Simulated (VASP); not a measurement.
The system is Na2Pd2O3.

```
Na Pd O
1.0
     5.05126    0.00000    0.00000
    -2.52563    4.37452    0.00000
     0.00000    0.00000    5.47582
Na Pd O
2 2 3
Direct
  0.33333 0.66667 0.50000
  0.66667 0.33333 0.50000
  0.00000 0.00000 0.50000
  0.00000 0.00000 0.00000
  0.50000 0.00000 0.00000
  0.00000 0.50000 0.00000
  0.50000 0.50000 0.00000
```

The cell was generated, and may not be a known phase.

- Program: VASP 6.6.1
- Task: relaxation of cell and atoms
- Functional: PBE
- Potentials or basis: VASP PAW PBE potentials, release 64 (Na_pv, Pd, O)
- Cutoff: 600 eV
- k mesh: 3 × 3 × 2
- Occupations: gaussian, width 0.15 eV
- Spin: no spin polarisation

At the start: pressure -11.7 GPa; volume 17.29 Å³/atom.

**Question.** How do energy, volume and symmetry change on relaxing?

**Answer.** Over 4 steps the energy falls by 199.3 meV/atom and the volume is 13.31 Å³/atom (-23.0 %); space group P6/mmm (No. 191, to 0.1 Å) before and after.

The path:
| step | energy change (eV) | largest force (eV/Å) | pressure (GPa) | volume (Å³) |
| --- | --- | --- | --- | --- |
| 1 | 0.0000 | 0.0000 | -11.69 | 121.00 |
| 2 | -1.2638 | 0.0000 | -5.21 | 100.20 |
| 3 | -1.3937 | 0.0000 | -0.50 | 93.82 |
| 4 | -1.3948 | 0.0000 | 0.12 | 93.15 |

Final structure:
```
Na Pd O
1.0
     4.69308    0.00000    0.00000
    -2.34654    4.06433    0.00000
     0.00000    0.00000    4.88334
Na Pd O
2 2 3
Cartesian
  0.0000 2.7096 2.4417
  2.3465 1.3548 2.4417
  0.0000 0.0000 2.4417
  0.0000 0.0000 4.8833
  2.3465 0.0000 4.8833
  -1.1733 2.0322 4.8833
  1.1733 2.0322 4.8833
```

Caveat: the k points lie up to 0.64 Å⁻¹ apart in the final cell; the volume moved by over 15 % at a fixed basis, so the end points are rough.

Run time: the PBE cell relaxation behind this (7 atoms in its input) took 2 min of wall time on one MPI rank of Intel Xeon 8481C. Launch command: `mpirun -np 1 vasp_std > vasp.out`. The host was shared with other jobs.
